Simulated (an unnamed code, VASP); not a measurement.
Os: VASP beside the unnamed code

```
Os
1.0
     2.67829    0.00000    0.00000
    -1.33914    2.31946    0.00000
     0.00000    0.00000    4.23152
Os
2
Direct
  0.66667 0.33333 0.75000
  0.33333 0.66667 0.25000
```

Alike in both runs: task single point; functional r2SCAN; dispersion D3(BJ); k mesh 11 × 11 × 6; occupations fermi-dirac, width 0.05 eV; no spin polarisation.

|  | VASP | unnamed code |
| --- | --- | --- |
| version | VASP 6.6.1 | unnamed code |
| potentials or method | VASP PAW PBE potentials, release 64 (Os_sv_GW) | unnamed-code PAW |
| plane-wave cutoff (eV) | 620 | 500 |
| valence electrons in the cell | 32 | 32 |

The unnamed code gave:

- gap on the k mesh at the Fermi level (eV): none
- pressure (GPa): 28.0
- traceless stress, the component that is largest in VASP (GPa): 0.98

Problem. Which values does VASP return?

Solution. gap on the k mesh at the Fermi level (eV): none; pressure (GPa): 27.4; traceless stress, the component that is largest in VASP (GPa): 1.00.

VASP's potentials were made for PBE, not for r2SCAN. A gap of «none» marks a metal or a gap that the smearing closes.

Neither program's run includes spin-orbit coupling.

Cost of the runs:

- unnamed code: 2.3 s of wall time on 2 threads of an Intel Xeon at 2.6 GHz (Ice Lake), started by `dft run input.yaml --threads 2 --pin off --max-ram 5120MiB --backend cpu --events-out ev --progress --plain --runs-dir out`.

Each run was timed once on a shared host, so it is rough. A run may also have computed things that aren't shown. The unnamed code was a development build. These times show the scale of the cost.
